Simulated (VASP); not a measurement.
Te: single point with PBEsol

The system is Te.

```xyz
12
Lattice="8.9425 0.0000 0.0000 -4.4713 7.7444 0.0000 0.0000 0.0000 5.9487" Properties=species:S:1:pos:R:3 pbc="T T T"
Te    1.2803    0.0504    2.0624
Te   -0.5096    0.8873    3.9881
Te    1.7086    2.8246   -0.0038
Te   -1.1013    3.8629    2.1296
Te   -2.6540    5.0437    3.9264
Te   -0.8984    6.7766   -0.2074
Te    5.6826    0.0746    2.0318
Te    3.9074    1.1520    3.9248
Te    6.1842    2.9021   -0.0588
Te    3.4228    3.9117    1.9723
Te    1.6166    4.8395    3.8137
Te    3.7202    6.5689   -0.0150
```

```yaml
Program: VASP 6.6.1
Task: single point
Functional: PBEsol
Potentials_or_basis: VASP PAW PBE potentials, release 64 (Te)
Cutoff: 520 eV
k_mesh: 3 × 3 × 2
Occupations: fermi-dirac, width 0.19 eV
Spin: no spin polarisation
Dipole_correction: no
Further_INCAR_settings: ALGO = Normal; EDIFF = 1e-06; NBANDS = 48
```

```yaml
Pressure: -0.4 GPa
Largest_force: 1.615 eV/Å
Band_gap_on_the_k_mesh: 0.10 eV
```

Forces in eV/Å, atoms in the order of the input:
```
Te   0.021 -0.261 -0.491
Te  -0.314  0.371  0.330
Te  -0.417 -0.212 -0.317
Te   1.030 -0.345 -1.195
Te  -1.225  0.242  0.697
Te   0.814 -0.011  0.734
Te  -0.141 -0.131 -0.495
Te  -0.152  0.078 -0.118
Te  -0.287 -0.192  0.225
Te   0.620 -0.093 -0.244
Te  -0.300  0.401  0.759
Te   0.350  0.155  0.115
```

Stress tensor (GPa, compression positive):
```
-0.50 -0.80 -1.47
-0.80 -0.74  0.57
-1.47  0.57  0.19
```

Levels at points of the mesh, in eV from the valence-band top:
| k point | band 33 | band 34 | band 35 | band 36 | band 37 | band 38 | band 39 | band 40 |
| --- | --- | --- | --- | --- | --- | --- | --- | --- |
| (0.00, 0.00, 0.00) | -0.95 | -0.78 | -0.71 | -0.62 | 0.50 | 0.55 | 0.73 | 0.78 |
| (0.00, 0.00, 0.50) | -0.96 | -0.46 | -0.27 | -0.12 | 0.26 | 0.29 | 0.36 | 0.72 |

It took 5.9 min on 1 thread of Intel(R) Xeon(R) 6975P-C (Granite Rapids), with other jobs on the host, peak memory 0.56 GiB.

Caveat: the k points lie up to 0.53 Å⁻¹ apart; the atoms stand as in a frame of molecular dynamics; the PAW data sets were made with another functional, which shifts forces and pressure a little; spin-orbit coupling is left out, which moves the levels of the heavy elements. A k mesh can miss the band edges.
